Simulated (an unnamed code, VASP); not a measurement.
One calculation of Mg2NCl, two programs

```xyz
4
Lattice="3.2609 0.0000 0.0000 -1.6304 2.8240 0.0000 0.0000 0.0000 6.2871" Properties=species:S:1:pos:R:3 pbc="T T T"
Mg    0.0000    1.8827    2.1054
Mg    1.6304    0.9413    4.1818
N     0.0000    0.0000    3.1436
Cl    0.0000    0.0000    0.0000
```

Alike in both runs: functional PBEsol; k mesh 12 × 12 × 4; occupations gaussian, width 0.02 eV; no spin polarisation.

The unnamed code relaxed the structure, and its values are those at the end. VASP's run is a single point on that final structure, the one shown.

```csv
,VASP,unnamed code
version,VASP 6.6.1,unnamed code
potentials or method,"VASP PAW PBE potentials, release 64 (Mg, N, Cl)","scalar-relativistic, plane waves, PAW"
plane-wave cutoff (eV),520,420
valence electrons in the cell,16,32
```

VASP gave:

```
gap on the k mesh at the Fermi level (eV) : 1.61
least direct gap on the mesh (eV)         : 1.61
pressure (GPa)                            : -0.2
rms of the force components (eV/Å)        : 0.018
```

Q: Which values does the unnamed code return?

A: gap on the k mesh at the Fermi level (eV): 1.65; least direct gap on the mesh (eV): 1.65; pressure (GPa): 0.0; rms of the force components (eV/Å): 0.002.

VASP's potentials were made for PBE, not for PBEsol. VASP's potentials hold 16 valence electrons a cell and the unnamed code's 32, so a difference there can come from the potentials and not from the codes.

Run times:

- unnamed code: 9.3 s of wall time on 1 thread of an Arm Neoverse V1, started by `dft run input.yaml --threads 1 --pin off --max-ram 2560MiB --backend cpu --events-out ev --progress --plain --runs-dir out`.

Each run was timed once on a shared host, so it is rough. The unnamed code's time covers its whole relaxation, of 2 steps. The unnamed code was a development build. These times show the scale of the cost.
